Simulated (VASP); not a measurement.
Input of a VASP 6.6.1 run:

The input INCAR:

```
PREC = Accurate
ENCUT = 500
EDIFF = 1E-7
ISMEAR = 0
SIGMA = 0.01
LREAL = F
LASPH = T
NELM = 120
ALGO = Normal
ISIF = 3
LWAVE = F
LCHARG = F
GGA = PE
IVDW = 12
IBRION = 2
NSW = 70
EDIFFG = -0.005
GGA_COMPAT = F
NELMIN = 4
```

KPOINTS

```
regular mesh
0
Gamma
  6 6 6
```

Contents of POSCAR:

```
Cs2SnI6
1.0
    0.0000000000      6.0185605848      6.0185605848
    6.0185605848      0.0000000000      6.0185605848
    6.0185605848      6.0185605848      0.0000000000
Cs Sn I
2 1 6
Direct
    0.2500000000      0.2500000000      0.2500000000
    0.7500000000      0.7500000000      0.7500000000
    0.0000000000      0.0000000000      0.0000000000
    0.7581581463      0.2418418537      0.2418418537
    0.2418418537      0.7581581463      0.2418418537
    0.2418418537      0.7581581463      0.7581581463
    0.7581581463      0.2418418537      0.7581581463
    0.2418418537      0.2418418537      0.7581581463
    0.7581581463      0.7581581463      0.2418418537
```

Potentials or basis: VASP PAW PBE potentials, release 64 (Cs_sv, Sn_d, I).

Launch:

```sh
$ cat potpaw_PBE.64/Cs_sv/POTCAR potpaw_PBE.64/Sn_d/POTCAR potpaw_PBE.64/I/POTCAR > POTCAR
$ mpirun -np 1 vasp_std > vasp.out
```

Task: What does it give for the band gap on the k mesh?

Result: Zero (filled and empty bands touch).

Task: What does it give for the space group after relaxing (to 0.1 Å)?

Result: Fm-3m (No. 225).

The path:
```csv
step,energy change (eV),largest force (eV/Å),pressure (GPa),volume (Å³)
1,0.0000,0.0010,-0.82,436.02
2,-0.0521,0.1954,-0.23,420.50
3,-0.0557,0.2651,-0.01,415.56
4,-0.0758,0.2240,-0.01,411.54
5,-0.1141,0.0993,0.05,399.63
6,-0.0743,0.1638,0.39,376.52
7,-0.1195,0.0535,0.11,394.04
8,-0.1197,0.0358,0.13,392.42
9,-0.1196,0.0379,-0.13,396.91
10,-0.1207,0.0001,0.00,394.57
```

Caveat: semilocal functionals underestimate gaps, and a narrow one can read as zero; spin-orbit coupling is left out, which moves the levels of the heavy elements.

A run of the PBE+D3(BJ) cell relaxation behind this (9 atoms in its input) took 29 min (wall time) on one MPI rank of Intel Xeon 6975P-C (Granite Rapids). The host was shared with other jobs.
